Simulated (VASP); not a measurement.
A run of VASP 6.6.1 is set up as follows.

Contents of POSCAR:

```
MgSe
1.0
    7.6920825060      0.0000000000      0.0000000000
   -3.8460412530      6.6615388582      0.0000000000
    0.0000000000      0.0000000000      6.4160308840
Mg Se
8 8
Direct
   -0.0003178993      0.0085822512     -0.0007579452
    0.0089301278      0.0034365933      0.5046032444
   -0.0032783124      0.5075397850     -0.0015325674
    0.0101600881      0.4951653169      0.4909027180
    0.4931341091      0.0010892378      0.0069652096
    0.4969172476     -0.0108778169      0.5141770761
    0.4867887013      0.5078704894     -0.0142781420
    0.4888549517      0.4954901668      0.5021069970
    0.1652538873      0.3318423936      0.2524101005
    0.3377512606      0.1714785464      0.7502226980
    0.1666789310      0.8367827793      0.2495051893
    0.3293300684      0.6646803530      0.7554803098
    0.6713248661      0.3297313199      0.2470600639
    0.8354617318      0.1718735002      0.7502180222
    0.6631823386      0.8271542233      0.2450990384
    0.8368065270      0.6639036556      0.7493316486
```

Contents of INCAR.step1:

```
PREC = Accurate
ENCUT = 520
ISMEAR = -1
SIGMA = 0.146
LREAL = Auto
LASPH = True
NELM = 100
NBANDS = 46
GGA = PE
ALGO = Normal
EDIFF = 1E-4
LWAVE = True
LCHARG = False
```

INCAR.step2

```
PREC = Accurate
ENCUT = 520
EDIFF = 1E-6
ISMEAR = -1
SIGMA = 0.146
LREAL = Auto
LASPH = True
NELM = 100
ALGO = Normal
ISIF = 2
LWAVE = False
LCHARG = False
METAGGA = R2SCAN
LMIXTAU = True
NBANDS = 46
ISTART = 1
```

The input KPOINTS:

```
Automatic mesh
0
Gamma
  3 3 3
```

Potentials or basis: VASP PAW PBE potentials, release 64 (Mg, Se).

The run is started by

```bash
$ cat potpaw_PBE.64/Mg/POTCAR potpaw_PBE.64/Se/POTCAR > POTCAR
$ cp INCAR.step1 INCAR
$ mpirun -np 1 vasp_std > vasp.out
$ cp INCAR.step2 INCAR
$ mpirun -np 1 vasp_std > vasp.out
```

Question: What does it give for the pressure?

Answer: 0.0 GPa.

Question: What does it give for the band gap on the k mesh?

Answer: 2.99 eV.

Stress tensor (GPa, compression positive):
```
 0.10 -0.15  0.15
-0.15 -0.02 -0.07
 0.15 -0.07  0.00
```

Caveat: the PAW data sets were made with another functional, which shifts forces and pressure a little. A k mesh can miss the band edges.

Cost: the r2SCAN single point behind this (16 atoms in its input) took 25 min on one MPI rank of Intel Xeon Platinum 8259CL (Skylake/Cascade Lake). The host was shared with other jobs, which can slow a run.
